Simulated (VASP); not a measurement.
# Si (Pm-3m) in VASP: further runs

Si is run at these levels: PBE; tasks: single point, relaxation of cell and atoms.

Program: VASP 6.6.1. These are calculated values, not measurements. Logs are shortened: lines on timing, memory, paths and dates and some standing lists are left out, and cuts for length are marked.

**1. The cell of the first run**

The structure is cubic, space group Pm-3m (No. 221). The conventional cell has a = 2.566 Å, b = 2.566 Å, c = 2.566 Å, α = 90.00°, β = 90.00°, γ = 90.00°. Within 3.4 Å of Si (site symmetry m-3m) lie 6 Si at 2.57 Å.

**2. Single point, PBE (volume scaled by 1.04)**

Contents of INCAR:

```
SYSTEM = Si
PREC = Accurate
ENCUT = 520
EDIFF = 1E-6
ISMEAR = -1
SIGMA = 0.03
LREAL = .False.
LASPH = .True.
NELM = 80
ALGO = Normal
ISIF = 2
LWAVE = .False.
LCHARG = .False.
GGA = PE
NBANDS = 8
```

Contents of KPOINTS:

```
Automatic mesh
0
Gamma
  14 14 14
  0 0 0
```

Contents of POSCAR:

```
Si
1.0
    2.5657244225      0.0000000000      0.0000000000
    0.0000000000      2.5657244225      0.0000000000
    0.0000000000      0.0000000000      2.5657244225
Si
1
Direct
    0.0000000000      0.0000000000      0.0000000000
```

Potentials or basis: VASP PAW PBE potentials, release 64 (Si).

The run is started by

```bash
cat potpaw_PBE.64/Si/POTCAR > POTCAR
mpirun -np 1 vasp_std > vasp.out
```

OUTCAR:

```text
SYSTEM = Si
   PREC = Accurate
   ENCUT = 520
   EDIFF = 1E-6
   ISMEAR = -1
   LREAL = .False.
   LASPH = .True.
   NELM = 80
   ISIF = 2
   GGA = PE

 ion  position               nearest neighbor table
   1  0.000  0.000  0.000-

  LATTYP: Found a simple cubic cell.
 ALAT       =     2.5657244225

  Lattice vectors:

 A1 = (   2.5657244225,   0.0000000000,   0.0000000000)
 A2 = (   0.0000000000,   2.5657244225,   0.0000000000)
 A3 = (   0.0000000000,   0.0000000000,   2.5657244225)

Analysis of symmetry for initial positions (statically):
=====================================================================
 Subroutine PRICEL returns:
 Original cell was already a primitive cell.

 Routine SETGRP: Setting up the symmetry group for a
 simple cubic supercell.

 Subroutine GETGRP returns: Found 48 space group operations
 (whereof 48 operations were pure point group operations)
 out of a pool of 48 trial point group operations.

The static configuration has the point symmetry O_h .

Analysis of symmetry for dynamics (positions and initial velocities):
=====================================================================
 Subroutine PRICEL returns:
 Original cell was already a primitive cell.

 Routine SETGRP: Setting up the symmetry group for a
 simple cubic supercell.

 Subroutine GETGRP returns: Found 48 space group operations
 (whereof 48 operations were pure point group operations)
 out of a pool of 48 trial point group operations.

The dynamic configuration has the point symmetry O_h .

 Subroutine INISYM returns: Found 48 space group operations
 (whereof 48 operations are pure point group operations),
 and found     1 'primitive' translations

----------------------------------------------------------------------------------------

                                     Primitive cell

  volume of cell :      16.8900

  direct lattice vectors                    reciprocal lattice vectors
     2.565724423  0.000000000  0.000000000     0.389753471  0.000000000  0.000000000
     0.000000000  2.565724423  0.000000000     0.000000000  0.389753471  0.000000000
     0.000000000  0.000000000  2.565724423     0.000000000  0.000000000  0.389753471

  length of vectors
     2.565724423  2.565724423  2.565724423     0.389753471  0.389753471  0.389753471

  position of ions in fractional coordinates (direct lattice)
     0.000000000  0.000000000  0.000000000

  ion indices of the primitive-cell ions
   primitive index   ion index
[... 65 lines left out ...]
   ISTART =      0    job   : 0-new  1-cont  2-samecut
   ICHARG =      2    charge: 1-file 2-atom 10-const
   ISPIN  =      1    spin polarized calculation?
   LNONCOLLINEAR =      F non collinear calculations
   LSORBIT =      F    spin-orbit coupling
   LASPH  =      T    aspherical Exc in radial PAW
   ENCUT  =  520.0 eV  38.22 Ry    6.18 a.u.   4.77  4.77  4.77*2*pi/ulx,y,z
   NELM   =     80;   NELMIN=  2; NELMDL= -5     # of ELM steps
   EDIFF  = 0.1E-05   stopping-criterion for ELM
   LREAL  =      F    real-space projection
   EDIFFG = 0.1E-04   stopping-criterion for IOM
   NSW    =      0    number of steps for IOM
   IBRION =     -1    ionic relax: 0-MD 1-quasi-New 2-CG
   NFREE  =      0    steps in history (QN), initial steepest desc. (CG)
   ISIF   =      2    stress and relaxation
   ISYM   =      2    0-nonsym 1-usesym 2-fastsym
   POTIM  = 0.5000    time-step for ionic-motion
   TEBEG  =    0.0;   TEEND  =   0.0 temperature during run
   PSTRESS=    0.0 pullay stress
   NELECT =       4.0000    total number of electrons
   NUPDOWN=      -1.0000    fix difference up-down
   EMIN   =  10.00;   EMAX   =-10.00  energy-range for DOS
   EFERMI =   0.00;   METHOD = LEGACY
   ISMEAR =    -1;   SIGMA  =   0.03  broadening in eV -4-tet -1-fermi 0-gaus
   EFERMI_NEDOS =   21; number of points for ismear=-14 and -15
   IALGO  =     38    algorithm
   IMIX   =      4    mixing-type and parameters
     AMIX     =   0.40;   BMIX     =  1.00
     AMIX_MAG =   1.60;   BMIX_MAG =  1.00
  volume/ion in A,a.u.               =      16.89       113.98
  Fermi-wavevector in a.u.,A,eV,Ry     =   1.012865  1.914037 13.958151  1.025895
  Thomas-Fermi vector in A             =   2.146000
   LORBIT       =      0    0 simple, 1 ext, 2 COOP (PROOUT), +10 PAW based schemes
   GGA     = PE    functional components
[... 5 lines left out ...]
 non-spin polarized calculation
  energy-cutoff  :      520.00
  volume of cell :       16.89
 maximum number of plane-waves:       480
 NGX is ok and might be reduce to    20
   NGX =  9   NGY =  9   NGZ =  9

 number of electron       4.0000000 magnetization

 Free energy of the ion-electron system (eV)
  ---------------------------------------------------
  ext. energy  EPLUGINS =         0.00000000
  ---------------------------------------------------
  free energy    TOTEN  =        -5.07186119 eV

  energy without entropy =       -5.07129471  energy(sigma->0) =       -5.07157795

 E-fermi :   7.7640     XC(G=0): -10.4496

 val. band max:        7.7246115617   @ k =   0.2857   0.2857   0.2143
 cond. band min:       7.8884105337   @ k =   0.4286   0.3571   0.1429
 fundamental gap:      0.1637989720
 Fermi energy:         7.7639969299

 k-point     1 :       0.0000    0.0000    0.0000
  band No.  band energies     occupation
      1      -5.0811      2.00000
      2      15.1721      0.00000
      3      15.1721      0.00000
      4      15.1721      0.00000
      5      15.1905      0.00000
      6      15.1905      0.00000
      7      22.9241      0.00000
      8      31.9106      0.00000
[... 243 lines left out ...]
 k-point    24 :       0.3571    0.2143    0.0000
  band No.  band energies     occupation
      1      -1.4394      2.00000
      2       4.9120      2.00000
      3      10.6378      0.00000
      4      17.3113      0.00000
      5      18.0738      0.00000
      6      21.4034      0.00000
      7      24.6622      0.00000
      8      27.1351      0.00000

 [... further k-points ...]
[... 5 lines left out ...]
  --------------------------------------------------------------------------------------
  -------------------------------------------------------------------------------------
  Total       -0.3881406     -0.3881406     -0.3881406     -0.0000000     -0.0000000     -0.0000000
  in kB      -36.8187988    -36.8187988    -36.8187988     -0.0000000     -0.0000000     -0.0000000
  external PRESSURE =     -36.8187988 kB  Pullay stress =       0.0000000 kB

 VOLUME and BASIS-vectors are now :
 -----------------------------------------------------------------------------
  energy-cutoff  :      520.00
  volume of cell :       16.89
      direct lattice vectors                 reciprocal lattice vectors
     2.565724423  0.000000000  0.000000000     0.389753471  0.000000000  0.000000000
     0.000000000  2.565724423  0.000000000     0.000000000  0.389753471  0.000000000
     0.000000000  0.000000000  2.565724423     0.000000000  0.000000000  0.389753471

 POSITION                                       TOTAL-FORCE (eV/Angst)
 -----------------------------------------------------------------------------------
      0.00000      0.00000      0.00000         0.000000      0.000000      0.000000
 -----------------------------------------------------------------------------------
    total drift:                                0.000000     -0.000000      0.000000

  FREE ENERGIE OF THE ION-ELECTRON SYSTEM (eV)
  ---------------------------------------------------
  free  energy   TOTEN  =        -5.0718611903 eV

  energy  without entropy=       -5.0712947053  energy(sigma->0) =       -5.07157795
```

OSZICAR:

```text
N       E                     dE             d eps       ncg     rms          rms(c)
DAV:   1    -0.224512107237E+01   -0.22451E+01   -0.16647E+03  2000   0.369E+02
DAV:   2    -0.504880263103E+01   -0.28037E+01   -0.27167E+01  2688   0.306E+01
DAV:   3    -0.506961692294E+01   -0.20814E-01   -0.20812E-01  2280   0.270E+00
DAV:   4    -0.506965027978E+01   -0.33357E-04   -0.33357E-04  2920   0.117E-01
DAV:   5    -0.506965031439E+01   -0.34605E-07   -0.34042E-07  2280   0.214E-03    0.248E+00
DAV:   6    -0.507089803914E+01   -0.12477E-02   -0.10110E-03  2320   0.178E-01    0.143E+00
DAV:   7    -0.507180601691E+01   -0.90798E-03   -0.27674E-03  2304   0.289E-01    0.147E-01
DAV:   8    -0.507186015390E+01   -0.54137E-04   -0.54655E-05  2712   0.497E-02    0.186E-02
DAV:   9    -0.507186135991E+01   -0.12060E-05   -0.81908E-07  2336   0.558E-03    0.279E-03
DAV:  10    -0.507186119030E+01    0.16962E-06   -0.38395E-07  2272   0.388E-03
   1 F= -.50718612E+01 E0= -.50715779E+01  d E =-.566485E-03
```

stdout:

```text
POSCAR found type information on POSCAR Si
 POSCAR found :  1 types and       1 ions
 scaLAPACK will be used
 LDA part: xc-table for (Slater+PW92), standard interpolation
 POSCAR, INCAR and KPOINTS ok, starting setup
 FFT: planning ... GRIDC
 FFT: planning ... GRID_SOFT
 FFT: planning ... GRID
 WAVECAR not read
 entering main loop
```

Run time: 5.3 s. Hardware: 1 thread of Intel Xeon 6975P-C, shared host; peak memory 0.13 GiB.

Results:

- Free energy: -5.0719 eV
- Pressure: -3.7 GPa
- Band gap on the k mesh: zero (band 2 reaches 15.17 eV, above the bottom of band 3 at 5.01 eV)

Caveat: the cell differs from its parent crystal (volume scaled by 1.04).

**3. Relaxation of cell and atoms, PBE**

This run uses another cell than the first one, of 13.67 Å³/atom, 0.810 times its volume.

Contents of INCAR:

```
ALGO     = Normal         # electronic algorithm
EDIFF    = 1E-6           # SCF threshold, eV
EDIFFG   = -0.005         # ionic threshold
ENCUT    = 600            # plane-wave cutoff, eV
GGA      = PE             # functional
IBRION   = 2              # ionic algorithm
ISIF     = 3              # what is computed and relaxed
ISMEAR   = -1             # smearing method
LASPH    = True           # aspherical terms in the spheres
LCHARG   = False          # write CHGCAR
LREAL    = False          # projectors in reciprocal space
LWAVE    = False          # write WAVECAR
NELM     = 100            # most SCF steps
NSW      = 100            # ionic steps
PREC     = Accurate       # precision mode
SIGMA    = 0.03           # smearing width, eV
```

Contents of KPOINTS:

```
k-points
0
Gamma
  14 14 14
```

Contents of POSCAR:

```
Si
1.0
    2.3912123260      0.0000000000      0.0000000000
    0.0000000000      2.3912123260      0.0000000000
    0.0000000000      0.0000000000      2.3912123260
Si
1
Direct
    0.0000000000      0.0000000000      0.0000000000
```

Potentials or basis: VASP PAW PBE potentials, release 64 (Si).

The run is started by

```bash
cat potpaw_PBE.64/Si/POTCAR > POTCAR
mpirun -np 1 vasp_std > vasp.out
```

It took 25 s on 1 thread of Intel Xeon 6975P-C, shared host; peak memory 0.12 GiB.

It converged, with:

```
Free energy                            : -5.0795 eV
Relaxed volume                         : 16.24 Å³/atom
Relaxed cell                           : a = 2.532 Å, b = 2.532 Å, c = 2.532 Å, α = 90.00°, β = 90.00°, γ = 90.00°
Space group after relaxing (to 0.05 Å) : Pm-3m (No. 221)
Energy gained by relaxing              : 176.1 meV/atom
Ionic steps                            : 18
Pressure after relaxing                : 0.0 GPa
Band gap on the k mesh                 : zero (band 2 reaches 15.68 eV, above the bottom of band 3 at 5.37 eV)
```

Step by step:
```
step  energy change (eV)  largest force (eV/Å)  pressure (GPa)  volume (Å³)
   1              0.0000                0.0000           25.55        13.67
   2             -0.0997                0.0000           -9.75        18.46
   3             -0.1761                0.0000           -0.16        16.26
   4             -0.1761                0.0000            0.19        16.20
   5             -0.1761                0.0000            0.19        16.20
   6             -0.1761                0.0000            0.18        16.21
   7             -0.1761                0.0000            0.18        16.21
   8             -0.1761                0.0000            0.18        16.21
   9             -0.1761                0.0000            0.18        16.21
  10             -0.1761                0.0000            0.18        16.21
  11             -0.1761                0.0000            0.18        16.21
  12             -0.1761                0.0000            0.18        16.21
  13             -0.1761                0.0000            0.17        16.21
  14             -0.1761                0.0000            0.17        16.21
  15             -0.1761                0.0000            0.16        16.21
  16             -0.1761                0.0000            0.14        16.21
  17             -0.1761                0.0000            0.09        16.22
  18             -0.1761                0.0000           -0.02        16.24
```

Final structure:
```
Si
1.0
     2.53227    0.00000    0.00000
     0.00000    2.53227    0.00000
     0.00000    0.00000    2.53227
Si
1
Cartesian
  2.5323 0.0000 0.0000
```

Levels at points of the mesh, in eV from the Fermi level:
```
           k point  band 1  band 2  band 3  band 4  band 5  band 6
(0.00, 0.00, 0.00)  -13.19    7.43    7.43    7.65    7.65    7.65
(0.50, 0.00, 0.00)   -8.61   -6.52   10.04   11.01   11.01   14.55
(0.50, 0.50, 0.00)   -3.50   -2.88   -2.88    1.49   14.27   17.16
(0.50, 0.50, 0.50)    0.53    0.53    0.53    3.49    5.12    5.12
```

Caveat: the volume moved by over 15 % at a fixed basis, so the end points are rough.
